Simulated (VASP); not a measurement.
# CrNi (R-3m) in VASP: a series of runs

The runs below take CrNi through single point, with PBE.

Everything below comes from runs of VASP 6.6.1. Logs are shortened: lines on timing, memory, paths and dates and some standing lists are left out, and cuts for length are marked.

### 1 The cell of the first run

It takes space group R-3m (No. 166, trigonal). The conventional cell has a = 2.489 Å, b = 2.489 Å, c = 12.443 Å, α = 90.00°, β = 90.00°, γ = 120.00°. Within 3.3 Å of Cr (site symmetry -3m) lie 6 Cr at 2.49 Å and 6 Ni at 2.52 Å. Ni (site symmetry -3m) has 6 Ni at 2.49 Å and 6 Cr at 2.52 Å within 3.3 Å.

### 2 Single point, PBE

Input file INCAR:

```
  PREC = Accurate
  ENCUT = 520
  EDIFF = 1E-6
  ISMEAR = -1
  SIGMA = 0.008617333262145177
  LREAL = False
  LASPH = True
  NELM = 80
  ALGO = Normal
  ISIF = 2
  LWAVE = False
  LCHARG = False
  GGA = PE
  NELECT = 21.0
  NBANDS = 18
```

Input file KPOINTS:

```
regular mesh
0
Gamma
  4 4 4
```

Input file POSCAR:

```
CrNi
1.0
    1.2444927944      0.7185082499      4.1478027932
   -1.2444927944      0.7185082499      4.1478027932
    0.0000000000     -1.4370164998      4.1478027932
Cr Ni
1 1
Direct
    0.0000000000      0.0000000000      0.0000000000
    0.5000000000      0.5000000000      0.5000000000
```

Potentials or basis: VASP PAW PBE potentials, release 64 (Cr_pv, Ni).

Run with:

```console
$ cat potpaw_PBE.64/Cr_pv/POTCAR potpaw_PBE.64/Ni/POTCAR > POTCAR
$ mpirun -np 1 vasp_std > vasp.out
```

OUTCAR:

```text
PREC = Accurate
   ENCUT = 520
   EDIFF = 1E-6
   ISMEAR = -1
   LREAL = False
   LASPH = True
   NELM = 80
   ISIF = 2
   GGA = PE
   NELECT = 21.0

 ion  position               nearest neighbor table
   1  0.000  0.000  0.000-   2 2.52   2 2.52   2 2.52   2 2.52   2 2.52   2 2.52
   2  0.500  0.500  0.500-   1 2.52   1 2.52   1 2.52   1 2.52   1 2.52   1 2.52

  LATTYP: Found a trigonal (rhomboedric) cell.
 ALAT       =     4.3896793085
 COS(alpha) =     0.8392506664

  Lattice vectors:

 A1 = (   1.2444927944,   0.7185082499,   4.1478027932)
 A2 = (  -1.2444927944,   0.7185082499,   4.1478027932)
 A3 = (   0.0000000000,  -1.4370164998,   4.1478027932)

Analysis of symmetry for initial positions (statically):
=====================================================================
 Subroutine PRICEL returns:
 Original cell was already a primitive cell.

 Routine SETGRP: Setting up the symmetry group for a
 trigonal (rhombohedral) supercell.

 Subroutine GETGRP returns: Found 12 space group operations
 (whereof 12 operations were pure point group operations)
 out of a pool of 12 trial point group operations.

The static configuration has the point symmetry D_3d.

Analysis of symmetry for dynamics (positions and initial velocities):
=====================================================================
 Subroutine PRICEL returns:
 Original cell was already a primitive cell.

 Routine SETGRP: Setting up the symmetry group for a
 trigonal (rhombohedral) supercell.

 Subroutine GETGRP returns: Found 12 space group operations
 (whereof 12 operations were pure point group operations)
 out of a pool of 12 trial point group operations.

The dynamic configuration has the point symmetry D_3d.

 Subroutine INISYM returns: Found 12 space group operations
 (whereof 12 operations are pure point group operations),
 and found     1 'primitive' translations

----------------------------------------------------------------------------------------

                                     Primitive cell

  volume of cell :      22.2533

  direct lattice vectors                    reciprocal lattice vectors
     1.244492794  0.718508250  4.147802793     0.401770104  0.231962078  0.080363834
    -1.244492794  0.718508250  4.147802793    -0.401770104  0.231962078  0.080363834
     0.000000000 -1.437016500  4.147802793     0.000000000 -0.463924156  0.080363834

  length of vectors
     4.389679309  4.389679309  4.389679309     0.470833270  0.470833270  0.470833270

  position of ions in fractional coordinates (direct lattice)
     0.000000000  0.000000000  0.000000000
     0.500000000  0.500000000  0.500000000

  ion indices of the primitive-cell ions
   primitive index   ion index
                 1           1
                 2           2

----------------------------------------------------------------------------------------

 KPOINTS: regular mesh

Automatic generation of k-mesh.
 Grid dimensions read from file:
 generate k-points for:    4    4    4

 Generating k-lattice:

  Cartesian coordinates                     Fractional coordinates (reciprocal lattice)
     0.100442526  0.057990519  0.020090958     0.250000000  0.000000000  0.000000000
    -0.100442526  0.057990519  0.020090958     0.000000000  0.250000000  0.000000000
     0.000000000 -0.115981039  0.020090958     0.000000000  0.000000000  0.250000000

  Length of vectors
     0.117708318  0.117708318  0.117708318

  Shift w.r.t. Gamma in fractional coordinates (k-lattice)
     0.000000000  0.000000000  0.000000000

 Subroutine IBZKPT returns following result:
 ===========================================

 Found     13 irreducible k-points:

 Following reciprocal coordinates:
            Coordinates               Weight
  0.000000  0.000000  0.000000      1.000000
  0.250000  0.000000  0.000000      6.000000
  0.500000  0.000000  0.000000      3.000000
  0.250000  0.250000  0.000000      6.000000
  0.500000  0.250000  0.000000     12.000000
 -0.250000  0.250000  0.000000      6.000000
  0.500000  0.500000  0.000000      3.000000
  0.250000  0.250000  0.250000      2.000000
  0.500000  0.250000  0.250000      6.000000
 -0.250000  0.250000  0.250000      6.000000
  0.500000  0.500000  0.250000      6.000000
 -0.250000  0.500000  0.250000      6.000000
  0.500000  0.500000  0.500000      1.000000
   k-points           NKPTS =     13   k-points in BZ     NKDIM =     13   number of bands    NBANDS=     18
   number of dos      NEDOS =    301   number of ions     NIONS =      2
   total plane-waves  NPLWV =  46656
   dimension x,y,z NGX =    36 NGY =   36 NGZ =   36
   dimension x,y,z NGXF=    72 NGYF=   72 NGZF=   72
   ions per type =               1   1
   NGX,Y,Z   is equivalent  to a cutoff of  13.63, 13.63, 13.63 a.u.
   NGXF,Y,Z  is equivalent  to a cutoff of  27.27, 27.27, 27.27 a.u.
 SYSTEM =  unknown system
   PREC   = accura    normal or accurate (medium, high low for compatibility)
   ISTART =      0    job   : 0-new  1-cont  2-samecut
   ICHARG =      2    charge: 1-file 2-atom 10-const
   ISPIN  =      1    spin polarized calculation?
   LNONCOLLINEAR =      F non collinear calculations
   LSORBIT =      F    spin-orbit coupling
   LASPH  =      T    aspherical Exc in radial PAW
   ENCUT  =  520.0 eV  38.22 Ry    6.18 a.u.   8.16  8.16  8.16*2*pi/ulx,y,z
   NELM   =     80;   NELMIN=  2; NELMDL= -5     # of ELM steps
   EDIFF  = 0.1E-05   stopping-criterion for ELM
   LREAL  =      F    real-space projection
   EDIFFG = 0.1E-04   stopping-criterion for IOM
   NSW    =      0    number of steps for IOM
   IBRION =     -1    ionic relax: 0-MD 1-quasi-New 2-CG
   NFREE  =      0    steps in history (QN), initial steepest desc. (CG)
   ISIF   =      2    stress and relaxation
   ISYM   =      2    0-nonsym 1-usesym 2-fastsym
   POTIM  = 0.5000    time-step for ionic-motion
   TEBEG  =    0.0;   TEEND  =   0.0 temperature during run
   PSTRESS=    0.0 pullay stress
   NELECT =      21.0000    total number of electrons
   NUPDOWN=      -1.0000    fix difference up-down
   EMIN   =  10.00;   EMAX   =-10.00  energy-range for DOS
   EFERMI =   0.00;   METHOD = LEGACY
   ISMEAR =    -1;   SIGMA  =   0.01  broadening in eV -4-tet -1-fermi 0-gaus
   EFERMI_NEDOS =   21; number of points for ismear=-14 and -15
   IALGO  =     38    algorithm
   IMIX   =      4    mixing-type and parameters
     AMIX     =   0.40;   BMIX     =  1.00
     AMIX_MAG =   1.60;   BMIX_MAG =  1.00
  volume/ion in A,a.u.               =      11.13        75.09
  Fermi-wavevector in a.u.,A,eV,Ry     =   1.605770  3.034466 35.082600  2.578498
  Thomas-Fermi vector in A             =   2.702064
   LORBIT       =      0    0 simple, 1 ext, 2 COOP (PROOUT), +10 PAW based schemes
   GGA     = PE    functional components
   LHFCALC =     F    Hartree Fock is set to
   AEXX    =    0.0000 exact exchange contribution
   IVDW    =     0    specifies the selected vdW correction
   LEPSILON=     F    determine dielectric tensor
   LRPA    =     F    only Hartree local field effects (RPA)
 non-spin polarized calculation
  energy-cutoff  :      520.00
  volume of cell :       22.25
 maximum number of plane-waves:       609
 NGX is ok and might be reduce to    36
   NGX = 17   NGY = 17   NGZ = 17

 number of electron      21.0000002 magnetization

 Free energy of the ion-electron system (eV)
  ---------------------------------------------------
  ext. energy  EPLUGINS =         0.00000000
  ---------------------------------------------------
  free energy    TOTEN  =       -24.59064682 eV

  energy without entropy =      -24.58924665  energy(sigma->0) =      -24.58994674

 E-fermi :   9.6238     XC(G=0): -13.1215

 val. band max:        9.6226759958   @ k =   0.5000   0.2500   0.2500
 cond. band min:       9.6916005774   @ k =   0.2500   0.0000   0.0000
 fundamental gap:      0.0689245816
 Fermi energy:         9.6238199421

 k-point     1 :       0.0000    0.0000    0.0000
  band No.  band energies     occupation
      1     -33.6986      2.00000
      2     -33.0519      2.00000
      3     -33.0519      2.00000
      4       2.2080      2.00000
      5       5.6691      2.00000
      6       7.9382      2.00000
[... 10 lines left out ...]
     17      17.6872      0.00000
     18      31.0374      0.00000

 k-point     2 :       0.2500    0.0000    0.0000
  band No.  band energies     occupation
      1     -33.6404      2.00000
      2     -33.4459      2.00000
      3     -33.1421      2.00000
      4       4.3049      2.00000
      5       6.7195      2.00000
      6       7.2557      2.00000
[... 10 lines left out ...]
     17      18.7237      0.00000
     18      24.3848      0.00000

 k-point     3 :       0.5000    0.0000    0.0000
  band No.  band energies     occupation
      1     -33.8267      2.00000
      2     -33.5817      2.00000
      3     -33.2313      2.00000
      4       6.3541      2.00000
      5       6.6569      2.00000
      6       6.8326      2.00000
[... 10 lines left out ...]
     17      19.3268      0.00000
     18      21.0001      0.00000

 k-point     4 :       0.2500    0.2500    0.0000
  band No.  band energies     occupation
      1     -33.6405      2.00000
      2     -33.4456      2.00000
      3     -33.1420      2.00000
      4       4.3986      2.00000
      5       6.4443      2.00000
      6       6.9658      2.00000
[... 10 lines left out ...]
     17      20.0090      0.00000
     18      25.1440      0.00000

 k-point     5 :       0.5000    0.2500    0.0000
  band No.  band energies     occupation
      1     -33.6803      2.00000
      2     -33.5811      2.00000
      3     -33.3835      2.00000
      4       6.5026      2.00000
      5       6.5648      2.00000
      6       7.0254      2.00000
[... 10 lines left out ...]
     17      19.7344      0.00000
     18      21.3362      0.00000

 k-point     6 :      -0.2500    0.2500    0.0000
  band No.  band energies     occupation
      1     -33.6808      2.00000
      2     -33.5810      2.00000
      3     -33.3834      2.00000
      4       6.6143      2.00000
      5       6.7298      2.00000
      6       7.2688      2.00000
[... 10 lines left out ...]
     17      19.4119      0.00000
     18      21.3510      0.00000

 k-point     7 :       0.5000    0.5000    0.0000
  band No.  band energies     occupation
      1     -33.8254      2.00000
      2     -33.5802      2.00000
      3     -33.2310      2.00000
      4       5.5895      2.00000
      5       5.7746      2.00000
      6       6.1846      2.00000
[... 10 lines left out ...]
     17      17.7638      0.00000
     18      21.5392      0.00000

 k-point     8 :       0.2500    0.2500    0.2500
  band No.  band energies     occupation
      1     -33.7014      2.00000
      2     -33.0520      2.00000
      3     -33.0520      2.00000
      4       2.7985      2.00000
      5       5.5458      2.00000
      6       7.8493      2.00000
[... 10 lines left out ...]
     17      20.3152      0.00000
     18      30.7145      0.00000

 k-point     9 :       0.5000    0.2500    0.2500
  band No.  band energies     occupation
      1     -33.6423      2.00000
      2     -33.4455      2.00000
      3     -33.1422      2.00000
      4       4.9424      2.00000
      5       6.6444      2.00000
      6       7.1525      2.00000
[... 10 lines left out ...]
     17      23.0267      0.00000
     18      24.2533      0.00000

 k-point    10 :      -0.2500    0.2500    0.2500
  band No.  band energies     occupation
      1     -33.8261      2.00000
      2     -33.5810      2.00000
      3     -33.2311      2.00000
      4       5.9150      2.00000
      5       6.0938      2.00000
      6       6.4000      2.00000
[... 10 lines left out ...]
     17      18.3696      0.00000
     18      22.3185      0.00000

 k-point    11 :       0.5000    0.5000    0.2500
  band No.  band energies     occupation
      1     -33.6424      2.00000
      2     -33.4452      2.00000
      3     -33.1421      2.00000
      4       5.2426      2.00000
      5       6.0381      2.00000
      6       6.8159      2.00000
[... 10 lines left out ...]
     17      24.2546      0.00000
     18      25.0153      0.00000

 k-point    12 :      -0.2500    0.5000    0.2500
  band No.  band energies     occupation
      1     -33.6798      2.00000
      2     -33.5811      2.00000
      3     -33.3837      2.00000
      4       6.3329      2.00000
      5       6.4343      2.00000
      6       7.0392      2.00000
[... 10 lines left out ...]
     17      20.1409      0.00000
     18      20.2477      0.00000

 k-point    13 :       0.5000    0.5000    0.5000
  band No.  band energies     occupation
      1     -33.7042      2.00000
      2     -33.0521      2.00000
      3     -33.0521      2.00000
      4       4.0011      2.00000
      5       4.7566      2.00000
      6       7.3548      2.00000
[... 10 lines left out ...]
     17      24.6723      0.00000
     18      26.1292      0.00000

------------------------ aborting loop because EDIFF is reached ----------------------------------------

  FORCE on cell =-STRESS in cart. coord.  units (eV):
  Direction    XX          YY          ZZ          XY          YZ          ZX
  --------------------------------------------------------------------------------------
  -------------------------------------------------------------------------------------
  Total      -13.6059684    -13.6059684    -14.2777106      0.0000000      0.0000000      0.0000000
  in kB     -979.5949685   -979.5949686  -1027.9586867      0.0000000      0.0000000      0.0000000
  external PRESSURE =    -995.7162079 kB  Pullay stress =       0.0000000 kB

 VOLUME and BASIS-vectors are now :
 -----------------------------------------------------------------------------
  energy-cutoff  :      520.00
  volume of cell :       22.25
      direct lattice vectors                 reciprocal lattice vectors
     1.244492794  0.718508250  4.147802793     0.401770104  0.231962078  0.080363834
    -1.244492794  0.718508250  4.147802793    -0.401770104  0.231962078  0.080363834
     0.000000000 -1.437016500  4.147802793     0.000000000 -0.463924156  0.080363834

 POSITION                                       TOTAL-FORCE (eV/Angst)
 -----------------------------------------------------------------------------------
      0.00000      0.00000      0.00000        -0.000000      0.000000     -0.000000
      0.00000      0.00000      6.22170         0.000000     -0.000000      0.000000
 -----------------------------------------------------------------------------------
    total drift:                                0.000000     -0.000000      0.000000

  FREE ENERGIE OF THE ION-ELECTRON SYSTEM (eV)
  ---------------------------------------------------
  free  energy   TOTEN  =       -24.5906468217 eV

  energy  without entropy=      -24.5892466522  energy(sigma->0) =      -24.58994674
```

It took 25 s on 1 thread of AMD EPYC 7R13 (Zen 3), shared host; peak memory 0.17 GiB.

Results:

- Free energy: -24.5906 eV

Levels at points of the mesh, in eV from the Fermi level:
```
           k point  band 8  band 9  band 10  band 11  band 12  band 13  band 14  band 15
(0.00, 0.00, 0.00)   -1.49   -1.23    -1.23     0.20     0.20     1.00     1.72     1.72
(0.50, 0.00, 0.00)   -1.81   -1.20    -0.54    -0.03     0.85     2.74     3.61     4.97
(0.50, 0.50, 0.00)   -1.47   -0.04     0.43     1.30     1.47     1.73     2.75     4.16
(0.50, 0.50, 0.50)   -1.59   -1.22    -0.89    -0.89    -0.11    -0.11     1.47     1.47
```

Caveat: the k points lie up to 0.74 Å⁻¹ apart; the cell carries a net charge on a neutralising background, which shifts energy and pressure; the cell is charged against a uniform background, so pressure and absolute levels hang on convention; the run has no spin polarisation. Spin polarisation is off, so any magnetic state and its effect on volume and gap are missing.

### 3 Single point, PBE

Input file INCAR:

```
  PREC = Accurate
  ENCUT = 520
  EDIFF = 1E-6
  ISMEAR = 0
  SIGMA = 0.1
  LREAL = False
  LASPH = True
  NELM = 100
  ALGO = Normal
  ISIF = 2
  LWAVE = False
  LCHARG = False
  GGA = PE
  NBANDS = 18
  NELECT = 22.1
  ISYM = 0
```

Input file KPOINTS:

```
regular mesh
0
Gamma
  7 4 2
```

POSCAR is that of step 2.

Potentials or basis: VASP PAW PBE potentials, release 64 (Cr_pv, Ni).

Run with:

```console
$ cat potpaw_PBE.64/Cr_pv/POTCAR potpaw_PBE.64/Ni/POTCAR > POTCAR
$ mpirun -np 1 vasp_std > vasp.out
```

Run time: 36 s. Hardware: 1 thread of AMD EPYC 7R13 (Zen 3), shared host; peak memory 0.17 GiB.

The run converged. Its results:

```yaml
Free_energy: -13.6063 eV
```

Levels at points of the mesh, in eV from the Fermi level:
| k point | band 9 | band 10 | band 11 | band 12 | band 13 | band 14 |
| --- | --- | --- | --- | --- | --- | --- |
| (0.00, 0.00, 0.00) | -1.67 | -1.66 | -0.37 | -0.02 | -0.01 | 1.57 |
| (0.00, 0.50, 0.00) | -1.68 | -1.19 | -0.43 | 0.61 | 2.75 | 2.77 |
| (0.00, 0.00, 0.50) | -1.68 | -1.19 | -0.43 | 0.61 | 2.75 | 2.77 |
| (0.00, 0.50, 0.50) | -0.42 | -0.09 | 0.11 | 1.33 | 1.54 | 2.76 |

Caveat: the k points lie up to 1.48 Å⁻¹ apart; the cell carries a net charge on a neutralising background, which shifts energy and pressure; the cell is charged against a uniform background, so pressure and absolute levels hang on convention; the run has no spin polarisation.

(Continued in part 2 of 2.)
